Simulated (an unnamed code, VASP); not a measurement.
**PbS: VASP beside the unnamed code**

```xyz
2
Lattice="0.0000 3.0629 3.0629 3.0629 0.0000 3.0629 3.0629 3.0629 0.0000" Properties=species:S:1:pos:R:3 pbc="T T T"
Pb    0.0000    0.0000    0.0000
S     3.0629    3.0629    3.0629
```

Alike in both runs: task single point; functional PBE; k mesh 6 × 6 × 6; no spin polarisation.

|  | VASP | unnamed code |
| --- | --- | --- |
| version | VASP 6.6.1 | unnamed code |
| potentials or method | VASP PAW PBE potentials, release 64 (Pb_d, S) | plane waves, PAW |
| plane-wave cutoff (eV) | 500 | 420 |
| occupations | gaussian, width 0.01 eV | fixed |
| valence electrons in the cell | 20 | 20 |

```csv
,VASP,unnamed code,unnamed code less VASP
gap on the k mesh at the Fermi level (eV),0.67,0.67,-0.006
pressure (GPa),-2.8,-2.7,+0.07
```

Spin-orbit coupling is off throughout.

Cost of the runs:

|  | VASP | unnamed code |
| --- | --- | --- |
| wall time | not given | 1.7 s |
| run on | 1 core | 2 threads |
| processor | Intel Xeon 8259CL | Intel Xeon at 2.5 GHz (Skylake/Cascade Lake) |
| launch command | `mpirun -np 1 vasp_std > vasp.out` | `dft run input.yaml --threads 2 --pin off --max-ram 3686MiB --backend cpu --events-out ev --progress --plain --runs-dir out` |

Each run was timed once on a host shared with other jobs, which can slow it. A time includes anything else that the run computed. The unnamed code was a development build. These times show the scale of the cost.
